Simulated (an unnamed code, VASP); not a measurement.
# GeSb3O2: VASP beside the unnamed code

INCAR

```
PREC     = Accurate       # precision mode
ENCUT    = 600            # plane-wave cutoff, eV
EDIFF    = 1E-6           # SCF threshold, eV
ISMEAR   = 0              # smearing method
SIGMA    = 0.1            # smearing width, eV
LREAL    = F              # projectors in reciprocal space
LASPH    = T              # aspherical terms in the spheres
NELM     = 60             # most SCF steps
ALGO     = Normal         # electronic algorithm
ISIF     = 3              # what is computed and relaxed
LWAVE    = F              # write WAVECAR
LCHARG   = F              # write CHGCAR
GGA      = PE             # functional
IBRION   = 2              # ionic algorithm
NSW      = 90             # ionic steps
EDIFFG   = -0.04          # ionic threshold
```

File KPOINTS:

```
Automatic mesh
0
Gamma
  6 6 2
```

The input POSCAR:

```
GeSb3O2
1.0
    4.2130143400      0.0000000000      0.0000000000
   -2.1065071700      3.6485774400      0.0000000000
    0.0000000000      0.0000000000      8.8725395400
Ge Sb O
1 3 2
Direct
    0.6666666700      0.3333333300      0.0000000000
    0.6666666700      0.3333333300      0.5000000000
    0.0000000000      0.0000000000      0.0000000000
    0.0000000000      0.0000000000      0.5000000000
    0.3333333300      0.6666666700      0.2462391900
    0.3333333300      0.6666666700      0.7537608100
```

Input for the unnamed code:

```yaml
crystal:
  lattice:
    - [4.21301434, 0.0, 0.0]
    - [-2.10650717, 3.64857744, 0.0]
    - [0.0, 0.0, 8.87253954]
  atoms:
    - { symbol: Ge, position: [0.66666667, 0.33333333, 0.0] }
    - { symbol: Sb, position: [0.66666667, 0.33333333, 0.5] }
    - { symbol: Sb, position: [0.0, 0.0, 0.0] }
    - { symbol: Sb, position: [0.0, 0.0, 0.5] }
    - { symbol: O, position: [0.33333333, 0.66666667, 0.24623919] }
    - { symbol: O, position: [0.33333333, 0.66666667, 0.75376081] }
basis:
  ecutwfc: 420
kpoints:
  mp_grid: { grid: [6, 6, 2] }
hamiltonian:
  xc: pbe
scf:
  occupations: { method: gaussian, width: 0.1 }
  lower_state_search: "off"
output:
  forces: true
  stress: true
  eigenvalues: true
relax:
  adjacent_minimum: "off"
  f_tol: 0.04
  max_steps: 70
  cell: { stress_tol: 0.4 }
```

Change from the starting cell: species swapped into the La2CuSi3 type (P-6m2, No. 187).

Alike in both runs: task relaxation of cell and atoms; functional PBE; k mesh 6 × 6 × 2; occupations gaussian, width 0.1 eV; no spin polarisation.

|  | VASP | unnamed code |
| --- | --- | --- |
| version | VASP 6.6.1 | unnamed code |
| potentials or method | VASP PAW PBE potentials, release 64 (Ge_d, Sb, O) | scalar-relativistic, plane waves, PAW |
| plane-wave cutoff (eV) | 600 | 420 |
| valence electrons in the cell | 41 | 71 |

|  | VASP | unnamed code | unnamed code less VASP |
| --- | --- | --- | --- |
| gap on the k mesh at the Fermi level, each at its own relaxed structure (eV) | none | none | - |
| relaxed volume (Å³/atom) | 19.47 | 19.46 | -0.013 |
| relaxed length of the cell vector where the two differ most in proportion (Å) | 6.153 | 6.162 | +0.0096 |

A gap of «none» marks a metal or a gap that the smearing closes. VASP's potentials hold 41 valence electrons a cell and the unnamed code's 71, so a difference there can come from the potentials and not from the codes.

Neither program's run includes spin-orbit coupling.

How long it took:

- unnamed code: 136 s of wall time on 1 thread of an Intel Xeon at 2.7 GHz, started by `dft run input.yaml --threads 1 --pin off --max-ram 2560MiB --backend cpu --events-out ev --progress --plain --runs-dir out`.

Each time is that of a single run on a shared host, so it is rough. The unnamed code's time covers its whole relaxation, of 13 steps. The unnamed code was a development build.
